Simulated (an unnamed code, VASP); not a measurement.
**SiC: VASP beside the unnamed code**

File POSCAR:

```
SiC
1.0
    3.1280406709      0.0000000000      0.0000000000
   -1.5640203354      2.7089626850      0.0000000000
    0.0000000000      0.0000000000     18.2000000000
Si C
1 1
Direct
    0.3333333333      0.6666666667      0.5987705034
    0.0000000000      0.0000000000      0.5991330916
```

Contents of INCAR.step1:

```
ALGO = Normal ; DIPOL = 0.5 0.5 0.599
EDIFF = 1E-5 ; ENCUT = 580
GGA = PE ; GGA_COMPAT = F
IDIPOL = 3 ; ISMEAR = 0
LASPH = T ; LCHARG = F
LDIPOL = T ; LREAL = F
LWAVE = T ; NBANDS = 11
NELM = 120 ; NELMDL = -8
PREC = Accurate ; SIGMA = 0.04
```

INCAR.step2

```
ALGO = Normal ; BPARAM = 11.95
CPARAM = 0.0093 ; DIPOL = 0.5 0.5 0.599
EDIFF = 1E-6 ; ENCUT = 580
GGA_COMPAT = F ; IDIPOL = 3
ISIF = 2 ; ISMEAR = 0
ISTART = 1 ; IVDW_NL = 2
LASPH = T ; LCHARG = T
LDIPOL = T ; LELF = T
LMIXTAU = T ; LREAL = F
LUSE_VDW = T ; LVACPOTAV = T
LVHAR = T ; LWAVE = F
METAGGA = R2SCAN ; NBANDS = 11
NELM = 120 ; PREC = Accurate
SIGMA = 0.04
```

Contents of KPOINTS:

```
k-points
0
Gamma
  12 12 1
```

Input for the unnamed code:

```yaml
crystal:
  lattice:
    - [3.1280406709, 0.0, 0.0]
    - [-1.5640203354, 2.708962685, 0.0]
    - [0.0, 0.0, 18.2]
  atoms:
    - { symbol: Si, position: [0.3333333333, 0.6666666667, 0.5987705034] }
    - { symbol: C, position: [0.0, 0.0, 0.5991330916] }
basis:
  ecutwfc: 500
kpoints:
  mp_grid: { grid: [12, 12, 1] }
hamiltonian:
  xc: r2scan
  dispersion: rvv10
  pseudopotentials: { kind: paw, paw: { folder: soft_1 } }
scf:
  occupations: { method: gaussian, width: 0.04 }
  n_extra_bands: 6
  max_iter: 160
output:
  forces: true
  eigenvalues: true
  write_density: true
  write_potential: true
  elf: true
  volumetric_format: npy
efield:
  axis: 3
  dipole_correction: true
```

Alike in both runs: task single point; functional r2SCAN; dispersion rVV10; k mesh 12 × 12 × 1; occupations gaussian, width 0.04 eV; no spin polarisation.

```csv
,VASP,unnamed code
version,VASP 6.6.1,unnamed code
potentials or method,"VASP PAW PBE potentials, release 64 (Si, C)","scalar-relativistic, plane waves, PAW"
plane-wave cutoff (eV),580,500
valence electrons in the cell,8,8
```

```csv
,VASP,unnamed code,unnamed code less VASP
gap on the k mesh at the Fermi level (eV),2.73,2.74,+0.011
least direct gap on the mesh (eV),2.73,2.74,+0.011
rms of the force components (eV/Å),0.024,0.024,-0.0002
```

VASP's potentials were made for PBE, not for r2SCAN. Atom by atom the forces differ by 0.000 eV/Å (rms over components). The unnamed code's warnings: xc potential rough in thin density.

Cost of the runs:

|  | VASP | unnamed code |
| --- | --- | --- |
| wall time | not given | 14 s |
| run on | 1 core | 2 threads |
| processor | Intel Xeon 8259CL | Intel Xeon Platinum 8259CL (Skylake/Cascade Lake) |
| launch command | `mpirun -np 1 vasp_std > vasp.out` | `dft run input.yaml --threads 2 --pin off --max-ram 5120MiB --backend cpu --events-out ev --progress --plain --runs-dir out` |

Each time is that of a single run on a host shared with other jobs, which can slow it. A time includes anything else that the run computed. The unnamed code was a development build.
